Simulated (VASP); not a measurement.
A run of VASP 6.6.1:

File INCAR:

```
PREC = Accurate ; ENCUT = 520
EDIFF = 1E-6 ; ISMEAR = 0
SIGMA = 0.15 ; LREAL = False
LASPH = True ; NELM = 100
ALGO = Fast ; ISIF = 2
LWAVE = False ; LCHARG = False
GGA = PS ; NBANDS = 41
```

File KPOINTS:

```
regular mesh
0
Gamma
  12 12 10
```

File POSCAR:

```
Co3Si
1.0
    4.8891302239      0.0000000000      0.0000000000
   -2.4445651119      4.2341109763      0.0000000000
    0.0000000000      0.0000000000      3.9040737741
Co Si
6 2
Direct
    0.1664189026      0.3328378052      0.7500000000
    0.6671621948      0.8335810974      0.7500000000
    0.1664189026      0.8335810974      0.7500000000
    0.8335810974      0.6671621948      0.2500000000
    0.3328378052      0.1664189026      0.2500000000
    0.8335810974      0.1664189026      0.2500000000
    0.6666666667      0.3333333333      0.7115785949
    0.3333333333      0.6666666667      0.2115785949
```

Potentials or basis: VASP PAW PBE potentials, release 64 (Co, Si).

Run with:

```console
$ cat potpaw_PBE.64/Co/POTCAR potpaw_PBE.64/Si/POTCAR > POTCAR
$ mpirun -np 1 vasp_std > vasp.out
```

Hardware: 1 thread of Intel(R) Xeon(R) 6975P-C (Granite Rapids) (shared host).

Problem. Estimate the wall time of this run.

Solution. Run time: 3.5 min on 1 thread of Intel(R) Xeon(R) 6975P-C (Granite Rapids), on a shared host, peak memory 0.39 GiB. Counts: scf iterations 18, k points 114.
